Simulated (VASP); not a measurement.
Wanted: the native input for a VASP 6.6.1 run.

```yaml
Task: single point
Functional: PBE
Potentials_or_basis: VASP PAW PBE potentials, release 64 (In_d, Te, Br)
Cutoff: 500 eV
k_mesh: 4 × 4 × 1
Occupations: gaussian, width 0.15 eV
Spin: no spin polarisation
Dipole_correction: no
Further_INCAR_settings: ALGO = Normal; EDIFF = 1e-06; NBANDS = 39
```

The structure of In2TeBr4 lies in POSCAR:

```
In2TeBr4
1.0
    3.8590531426      0.0000000028      0.0000000000
   -1.9295265738      3.3420380547      0.0000000000
    0.0000000000      0.0000000000     17.2341011345
In Te Br
2 1 4
Direct
    0.0000000000      0.0000000000      0.2142990801
    0.0000000000      0.0000000000      0.7857009199
    0.0000000000      0.0000000000      0.5000000000
    0.3333333333      0.6666666667      0.8967653735
    0.6666666667      0.3333333333      0.1032346265
    0.6666666667      0.3333333333      0.3253759116
    0.3333333333      0.6666666667      0.6746240884
```

The cell was generated, and may not be a known phase.

One way to write it, as run:

INCAR

```
SYSTEM = In2TeBr4
PREC = Accurate
ENCUT = 500
EDIFF = 1E-6
ISMEAR = 0
SIGMA = 0.15
LREAL = .FALSE.
LASPH = .TRUE.
NELM = 120
ALGO = Normal
ISIF = 2
LWAVE = .FALSE.
LCHARG = .TRUE.
GGA = PE
LELF = .TRUE.
LVHAR = .TRUE.
NBANDS = 39
GGA_COMPAT = .FALSE.
```

KPOINTS

```
Automatic mesh
0
G
  4 4 1
  0 0 0
```

Potentials or basis: VASP PAW PBE potentials, release 64 (In_d, Te, Br).

Launch:

```bash
$ cat potpaw_PBE.64/In_d/POTCAR potpaw_PBE.64/Te/POTCAR potpaw_PBE.64/Br/POTCAR > POTCAR
$ mpirun -np 1 vasp_std > vasp.out
```

Results of the run:

| Quantity | Value |
| --- | --- |
| Pressure | 0.2 GPa |
| Largest force | 0.035 eV/Å |
| Band gap on the k mesh | zero (bands 30 and 31 overlap by 0.60 eV) |

Caveat: the k points lie up to 0.47 Å⁻¹ apart, too coarse for converged energies and pressures of a metal; spin-orbit coupling is left out, which moves the levels of the heavy elements; this functional lacks dispersion, which binds layers or chains, so the pressure and a relaxed spacing across them are unreliable.

Run time: 110 s on 1 thread of Intel Xeon 8259CL, on a shared host, peak memory 0.31 GiB.
